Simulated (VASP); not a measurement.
# Hf (Im-3m) in VASP: further runs

Hf is run at these levels: PBEsol; tasks: relaxation of cell and atoms.

Program: VASP 6.6.1. These are calculated values, not measurements. Logs are shortened: lines on timing, memory, paths and dates and some standing lists are left out, and cuts for length are marked.

## (1) The cell of the first run

It takes space group Im-3m (No. 229, cubic). The conventional cell has a = 3.259 Å, b = 3.259 Å, c = 3.259 Å, α = 90.00°, β = 90.00°, γ = 90.00°. Hf (site symmetry m-3m) has 14 Hf at 2.82 to 3.26 Å within 3.7 Å.

This isn't the form of Hf at room conditions, which is hcp.

## (2) Relaxation of cell and atoms, PBEsol, target pressure 12 GPa, at which the enthalpy is minimised

Contents of INCAR:

```
SYSTEM = Hf
  PREC = Accurate
  ENCUT = 500
  EDIFF = 1E-7
  ISMEAR = 0
  SIGMA = 0.1
  LREAL = .FALSE.
  LASPH = .TRUE.
  NELM = 120
  ALGO = Normal
  ISIF = 3
  LWAVE = .FALSE.
  LCHARG = .FALSE.
  GGA = PS
  IBRION = 2
  NSW = 70
  EDIFFG = -0.004
  PSTRESS = 120.0
  GGA_COMPAT = .FALSE.
  NELMIN = 4
```

Contents of KPOINTS:

```
regular mesh
0
G
  18 18 18
  0 0 0
```

Contents of POSCAR:

```
Hf
1.0
   -1.6294530902      1.6294530902      1.6294530902
    1.6294530902     -1.6294530902      1.6294530902
    1.6294530902      1.6294530902     -1.6294530902
Hf
1
Direct
    0.0000000000      0.0000000000      0.0000000000
```

Potentials or basis: VASP PAW PBE potentials, release 64 (Hf_pv).

On the command line:

```sh
$ cat potpaw_PBE.64/Hf_pv/POTCAR > POTCAR
$ mpirun -np 1 vasp_std > vasp.out
```

OUTCAR:

```text
SYSTEM = Hf
   PREC = Accurate
   ENCUT = 500
   EDIFF = 1E-7
   ISMEAR = 0
   LREAL = .FALSE.
   LASPH = .TRUE.
   NELM = 120
   ISIF = 3
   GGA = PS
   IBRION = 2
   NSW = 70
   EDIFFG = -0.004
   PSTRESS = 120.0
   NELMIN = 4

 ion  position               nearest neighbor table
   1  0.000  0.000  0.000-

  LATTYP: Found a body centered cubic cell.
 ALAT       =     3.2589061804

  Lattice vectors:

 A1 = (  -1.6294530902,   1.6294530902,   1.6294530902)
 A2 = (   1.6294530902,  -1.6294530902,   1.6294530902)
 A3 = (   1.6294530902,   1.6294530902,  -1.6294530902)

Analysis of symmetry for initial positions (statically):
=====================================================================
 Subroutine PRICEL returns:
 Original cell was already a primitive cell.

 Routine SETGRP: Setting up the symmetry group for a
 body centered cubic supercell.

 Subroutine GETGRP returns: Found 48 space group operations
 (whereof 48 operations were pure point group operations)
 out of a pool of 48 trial point group operations.

The static configuration has the point symmetry O_h .

Analysis of symmetry for dynamics (positions and initial velocities):
=====================================================================
 Subroutine PRICEL returns:
 Original cell was already a primitive cell.

 Routine SETGRP: Setting up the symmetry group for a
 body centered cubic supercell.

 Subroutine GETGRP returns: Found 48 space group operations
 (whereof 48 operations were pure point group operations)
 out of a pool of 48 trial point group operations.

The dynamic configuration has the point symmetry O_h .

 Subroutine INISYM returns: Found 48 space group operations
 (whereof 48 operations are pure point group operations),
 and found     1 'primitive' translations

----------------------------------------------------------------------------------------

                                     Primitive cell

  volume of cell :      17.3056

  direct lattice vectors                    reciprocal lattice vectors
    -1.629453090  1.629453090  1.629453090     0.000000000  0.306851423  0.306851423
     1.629453090 -1.629453090  1.629453090     0.306851423  0.000000000  0.306851423
     1.629453090  1.629453090 -1.629453090     0.306851423  0.306851423  0.000000000

  length of vectors
     2.822295541  2.822295541  2.822295541     0.433953445  0.433953445  0.433953445

  position of ions in fractional coordinates (direct lattice)
     0.000000000  0.000000000  0.000000000

  ion indices of the primitive-cell ions
   primitive index   ion index
                 1           1

----------------------------------------------------------------------------------------

 KPOINTS: regular mesh

Automatic generation of k-mesh.
 Grid dimensions read from file:
 generate k-points for:   18   18   18

 Generating k-lattice:

  Cartesian coordinates                     Fractional coordinates (reciprocal lattice)
     0.000000000  0.017047301  0.017047301     0.055555556  0.000000000  0.000000000
     0.017047301  0.000000000  0.017047301     0.000000000  0.055555556  0.000000000
     0.017047301  0.017047301  0.000000000     0.000000000  0.000000000  0.055555556

  Length of vectors
     0.024108525  0.024108525  0.024108525

  Shift w.r.t. Gamma in fractional coordinates (k-lattice)
     0.000000000  0.000000000  0.000000000

 Subroutine IBZKPT returns following result:
 ===========================================

 Found    195 irreducible k-points:

 Following reciprocal coordinates:
            Coordinates               Weight
  0.000000  0.000000  0.000000      1.000000
  0.055556  0.000000  0.000000     12.000000
  0.111111  0.000000  0.000000     12.000000
  0.166667  0.000000  0.000000     12.000000
  0.222222  0.000000  0.000000     12.000000
  0.277778  0.000000  0.000000     12.000000
[... 16 lines left out ...]
  0.333333  0.111111  0.000000     48.000000
  0.388889  0.111111  0.000000     48.000000
 [... further k-points ...]
   k-points           NKPTS =    195   k-points in BZ     NKDIM =    195   number of bands    NBANDS=      9
   number of dos      NEDOS =    301   number of ions     NIONS =      1
   total plane-waves  NPLWV =  13824
   dimension x,y,z NGX =    24 NGY =   24 NGZ =   24
   dimension x,y,z NGXF=    48 NGYF=   48 NGZF=   48
   ions per type =               1
   NGX,Y,Z   is equivalent  to a cutoff of  14.14, 14.14, 14.14 a.u.
   NGXF,Y,Z  is equivalent  to a cutoff of  28.27, 28.27, 28.27 a.u.
 SYSTEM =  Hf
   PREC   = accura    normal or accurate (medium, high low for compatibility)
   ISTART =      0    job   : 0-new  1-cont  2-samecut
   ICHARG =      2    charge: 1-file 2-atom 10-const
   ISPIN  =      1    spin polarized calculation?
   LNONCOLLINEAR =      F non collinear calculations
   LSORBIT =      F    spin-orbit coupling
   LASPH  =      T    aspherical Exc in radial PAW
   ENCUT  =  500.0 eV  36.75 Ry    6.06 a.u.   5.15  5.15  5.15*2*pi/ulx,y,z
   NELM   =    120;   NELMIN=  4; NELMDL= -5     # of ELM steps
   EDIFF  = 0.1E-06   stopping-criterion for ELM
   LREAL  =      F    real-space projection
   EDIFFG = -.4E-02   stopping-criterion for IOM
   NSW    =     70    number of steps for IOM
   IBRION =      2    ionic relax: 0-MD 1-quasi-New 2-CG
   NFREE  =      1    steps in history (QN), initial steepest desc. (CG)
   ISIF   =      3    stress and relaxation
   ISYM   =      2    0-nonsym 1-usesym 2-fastsym
   POTIM  = 0.5000    time-step for ionic-motion
   TEBEG  =    0.0;   TEEND  =   0.0 temperature during run
   PSTRESS=  120.0 pullay stress
   NELECT =      10.0000    total number of electrons
   NUPDOWN=      -1.0000    fix difference up-down
   EMIN   =  10.00;   EMAX   =-10.00  energy-range for DOS
   EFERMI =   0.00;   METHOD = LEGACY
   ISMEAR =     0;   SIGMA  =   0.10  broadening in eV -4-tet -1-fermi 0-gaus
   EFERMI_NEDOS =   21; number of points for ismear=-14 and -15
   IALGO  =     38    algorithm
   IMIX   =      4    mixing-type and parameters
     AMIX     =   0.40;   BMIX     =  1.00
     AMIX_MAG =   1.60;   BMIX_MAG =  1.00
  volume/ion in A,a.u.               =      17.31       116.78
  Fermi-wavevector in a.u.,A,eV,Ry     =   1.363577  2.576787 25.297884  1.859342
  Thomas-Fermi vector in A             =   2.489968
   LORBIT       =      0    0 simple, 1 ext, 2 COOP (PROOUT), +10 PAW based schemes
   GGA     = PS    functional components
   LHFCALC =     F    Hartree Fock is set to
   AEXX    =    0.0000 exact exchange contribution
   IVDW    =     0    specifies the selected vdW correction
   LEPSILON=     F    determine dielectric tensor
   LRPA    =     F    only Hartree local field effects (RPA)
 conjugate gradient relaxation of ions
 non-spin polarized calculation
 Gauss-broadening in eV      SIGMA  =   0.10
  energy-cutoff  :      500.00
  volume of cell :       17.31
 maximum number of plane-waves:       466
 NGX is ok and might be reduce to    24

--------------------------------------- Ionic step        1  -------------------------------------------

 number of electron      10.0000001 magnetization

 Free energy of the ion-electron system (eV)
  ---------------------------------------------------
  ext. energy  EPLUGINS =         0.00000000
  ---------------------------------------------------
  free energy    TOTEN  =       -10.02067219 eV

  energy without entropy =      -10.01562221  energy(sigma->0) =      -10.01814720

------------------------ aborting loop because EDIFF is reached ----------------------------------------

  FORCE on cell =-STRESS in cart. coord.  units (eV):
  Direction    XX          YY          ZZ          XY          YZ          ZX
  --------------------------------------------------------------------------------------
  -------------------------------------------------------------------------------------
  Total        3.2162266      3.2162266      3.2162266      0.0000000      0.0000000     -0.0000000
  in kB      297.7636294    297.7636294    297.7636294      0.0000000      0.0000000     -0.0000000
  external PRESSURE =     177.7636294 kB  Pullay stress =     120.0000000 kB
[... 90 lines left out ...]
  FREE ENERGIE OF THE ION-ELECTRON SYSTEM (eV)
  ---------------------------------------------------
  free  energy   TOTEN  =       -10.2737508196 eV

  energy  without entropy=      -10.2650623694  energy(sigma->0) =      -10.26940659

  enthalpy is  TOTEN    =        -8.8248620735 eV   P V=        1.4488887461

[... ionic steps 4 to 13 ...]

--------------------------------------- Ionic step       14  -------------------------------------------

 number of electron      10.0000000 magnetization

------------------------ aborting loop because EDIFF is reached ----------------------------------------

  FORCE on cell =-STRESS in cart. coord.  units (eV):
  Direction    XX          YY          ZZ          XY          YZ          ZX
  --------------------------------------------------------------------------------------
  -------------------------------------------------------------------------------------
  Total        1.4625331      1.4625331      1.4625331      0.0000000      0.0000000     -0.0000000
  in kB      121.7192280    121.7192280    121.7192280      0.0000000      0.0000000     -0.0000000
  external PRESSURE =       1.7192280 kB  Pullay stress =     120.0000000 kB
[... 59 lines left out ...]
  enthalpy is  TOTEN    =        -8.8249696236 eV   P V=        1.4424088439

--------------------------------------- Ionic step       16  -------------------------------------------

 number of electron      10.0000000 magnetization

 Free energy of the ion-electron system (eV)
  ---------------------------------------------------
  ext. energy  EPLUGINS =         0.00000000
  ---------------------------------------------------
  free energy    TOTEN  =       -10.26845106 eV

  energy without entropy =      -10.25978921  energy(sigma->0) =      -10.26412014

 E-fermi :   5.4337     XC(G=0): -12.0901

 val. band max:        5.4087633143   @ k =  -0.3889   0.3889   0.1111
 cond. band min:       5.4418778499   @ k =  -0.2778   0.2778   0.1667
 fundamental gap:      0.0331145356
 Fermi energy:         5.4336813905

 k-point     1 :       0.0000    0.0000    0.0000
  band No.  band energies     occupation
      1     -23.7311      2.00000
      2     -23.7311      2.00000
      3     -23.7311      2.00000
      4      -2.0390      2.00000
      5       7.0712      0.00000
      6       7.0712      0.00000
      7       7.0712      0.00000
      8      10.3201      0.00000
      9      10.3201      0.00000
[... 265 lines left out ...]
 k-point    24 :       0.3889    0.1111    0.0000
  band No.  band energies     occupation
      1     -24.9869      2.00000
      2     -24.1926      2.00000
      3     -23.8016      2.00000
      4       1.9763      2.00000
      5       4.7594      2.00000
      6       6.4697      0.00000
      7      10.0648      0.00000
      8      11.4913      0.00000
      9      14.4038      0.00000

 [... further k-points ...]

------------------------ aborting loop because EDIFF is reached ----------------------------------------

  FORCE on cell =-STRESS in cart. coord.  units (eV):
  Direction    XX          YY          ZZ          XY          YZ          ZX
  --------------------------------------------------------------------------------------
  -------------------------------------------------------------------------------------
  Total        1.4451505      1.4451505      1.4451505      0.0000000      0.0000000     -0.0000000
  in kB      120.1392194    120.1392194    120.1392194      0.0000000      0.0000000     -0.0000000
  external PRESSURE =       0.1392194 kB  Pullay stress =     120.0000000 kB
[... 16 lines left out ...]
  FREE ENERGIE OF THE ION-ELECTRON SYSTEM (eV)
  ---------------------------------------------------
  free  energy   TOTEN  =       -10.2684510634 eV

  energy  without entropy=      -10.2597892147  energy(sigma->0) =      -10.26412014

  enthalpy is  TOTEN    =        -8.8249751814 eV   P V=        1.4434758820

 reached required accuracy - stopping structural energy minimisation
```

Run time: 82 s. Hardware: 1 thread of Intel Xeon 8481C, shared host; peak memory 0.18 GiB.

Results:

```yaml
Free_energy: -10.2685 eV
Relaxed_volume: 19.27 Å³/atom
Relaxed_cell: a = 2.925 Å, b = 2.925 Å, c = 2.925 Å, α = 109.47°, β = 109.47°, γ = 109.47°
Space_group_after_relaxing_to_0.1_Å: Im-3m (No. 229)
Energy_change_on_relaxing_the_run_minimises_the_enthalpy: -247.8 meV/atom
Ionic_steps: 16
Pressure_after_relaxing: 12.0 GPa
Band_gap_on_the_k_mesh: zero (bands 5 and 6 overlap by 2.42 eV)
```

Step by step:
| step | energy change (eV) | largest force (eV/Å) | pressure (GPa) | volume (Å³) |
| --- | --- | --- | --- | --- |
| 1 | 0.0000 | 0.0000 | 29.78 | 17.31 |
| 2 | -0.2892 | 0.0000 | -6.07 | 22.57 |
| 3 | -0.2531 | 0.0000 | 11.50 | 19.34 |
| 4 | -0.2483 | 0.0000 | 11.96 | 19.28 |
| 5 | -0.2453 | 0.0000 | 12.26 | 19.24 |
| 6 | -0.2453 | 0.0000 | 12.25 | 19.24 |
| 7 | -0.2456 | 0.0000 | 12.22 | 19.24 |
| 8 | -0.2456 | 0.0000 | 12.22 | 19.24 |
| 9 | -0.2456 | 0.0000 | 12.22 | 19.24 |
| 10 | -0.2457 | 0.0000 | 12.22 | 19.24 |
| 11 | -0.2457 | 0.0000 | 12.22 | 19.24 |
| 12 | -0.2458 | 0.0000 | 12.21 | 19.25 |
| 13 | -0.2459 | 0.0000 | 12.20 | 19.25 |
| 14 | -0.2462 | 0.0000 | 12.17 | 19.25 |
| 15 | -0.2467 | 0.0000 | 12.12 | 19.26 |
| 16 | -0.2478 | 0.0000 | 12.01 | 19.27 |

Final structure:
```xyz
1
Lattice="-1.6890 1.6890 1.6890 1.6890 -1.6890 1.6890 1.6890 1.6890 -1.6890" Properties=species:S:1:pos:R:3 pbc="T T T"
Hf    0.0000    0.0000    0.0000
```

Levels at points of the mesh, in eV from the Fermi level:
| k point | band 3 | band 4 | band 5 | band 6 | band 7 | band 8 |
| --- | --- | --- | --- | --- | --- | --- |
| (0.00, 0.00, 0.00) | -29.16 | -7.47 | 1.64 | 1.64 | 1.64 | 4.89 |
| (0.50, 0.00, 0.00) | -29.18 | -3.85 | -0.78 | 1.81 | 4.81 | 5.98 |
| (0.50, 0.50, 0.50) | -30.08 | -3.25 | -3.25 | 8.01 | 8.01 | 8.01 |

Caveat: the cell is relaxed towards a set pressure, so the run minimises the enthalpy, not the energy; the PAW data sets were made with another functional, which shifts forces and pressure a little; spin-orbit coupling is left out, which moves the levels of the heavy elements.

## (3) Relaxation of cell and atoms, PBEsol, target pressure 50 GPa, at which the enthalpy is minimised

This run uses another cell than the first one, of 15.87 Å³/atom.

Contents of INCAR:

```
SYSTEM = Hf
PREC = Accurate
ENCUT = 500
EDIFF = 1E-7
ISMEAR = 0
SIGMA = 0.1
LREAL = .False.
LASPH = .True.
NELM = 120
ALGO = Normal
ISIF = 3
LWAVE = .False.
LCHARG = .False.
GGA = PS
IBRION = 2
NSW = 70
EDIFFG = -0.004
PSTRESS = 500.0
GGA_COMPAT = .False.
NELMIN = 4
```

Contents of KPOINTS:

```
regular mesh
0
Gamma
  18 18 18
  0 0 0
```

Contents of POSCAR:

```
Hf
1.0
   -1.5830336254      1.5830336254      1.5830336254
    1.5830336254     -1.5830336254      1.5830336254
    1.5830336254      1.5830336254     -1.5830336254
Hf
1
Direct
    0.0000000000      0.0000000000      0.0000000000
```

Potentials or basis: VASP PAW PBE potentials, release 64 (Hf_pv).

On the command line:

```sh
$ cat potpaw_PBE.64/Hf_pv/POTCAR > POTCAR
$ mpirun -np 1 vasp_std > vasp.out
```

Run time: 32 s. Hardware: 1 thread of Intel Xeon 8481C, shared host; peak memory 0.15 GiB.

It converged, with:

* Free energy: -9.6654 eV
* Relaxed volume: 15.86 Å³/atom
* Relaxed cell: a = 2.741 Å, b = 2.741 Å, c = 2.741 Å, α = 109.47°, β = 109.47°, γ = 109.47°
* Space group after relaxing (to 0.1 Å): Im-3m (No. 229)
* Energy change on relaxing (the run minimises the enthalpy): +4.1 meV/atom
* Ionic steps: 3
* Pressure after relaxing: 50.0 GPa
* Band gap on the k mesh: zero (bands 5 and 6 overlap by 2.77 eV)

Step by step:
```
step  energy change (eV)  largest force (eV/Å)  pressure (GPa)  volume (Å³)
   1              0.0000                0.0000           49.79        15.87
   2              0.0149                0.0000           50.60        15.82
   3              0.0041                0.0000           50.00        15.86
```

Final structure:
```yaml
crystal:
  lattice:
    - [-1.58260, 1.58260, 1.58260]
    - [1.58260, -1.58260, 1.58260]
    - [1.58260, 1.58260, -1.58260]
  atoms:
    - { symbol: Hf, position: [0.00000, 0.00000, 0.00000] }
```

Levels at points of the mesh, in eV from the Fermi level:
| k point | band 2 | band 3 | band 4 | band 5 | band 6 | band 7 | band 8 | band 9 |
| --- | --- | --- | --- | --- | --- | --- | --- | --- |
| (0.00, 0.00, 0.00) | -28.44 | -28.44 | -7.96 | 1.66 | 1.66 | 1.66 | 5.57 | 5.57 |
| (0.50, 0.00, 0.00) | -29.17 | -28.47 | -4.66 | -1.36 | 3.17 | 5.71 | 7.10 | 11.17 |
| (0.50, 0.50, 0.50) | -30.04 | -30.04 | -4.46 | -4.46 | 9.73 | 9.73 | 9.73 | 10.71 |

Caveat: the cell is relaxed towards a set pressure, so the run minimises the enthalpy, not the energy; the PAW data sets were made with another functional, which shifts forces and pressure a little; spin-orbit coupling is left out, which moves the levels of the heavy elements.

The gap in the log of VASP goes by the Fermi energy; the results here count the filled bands.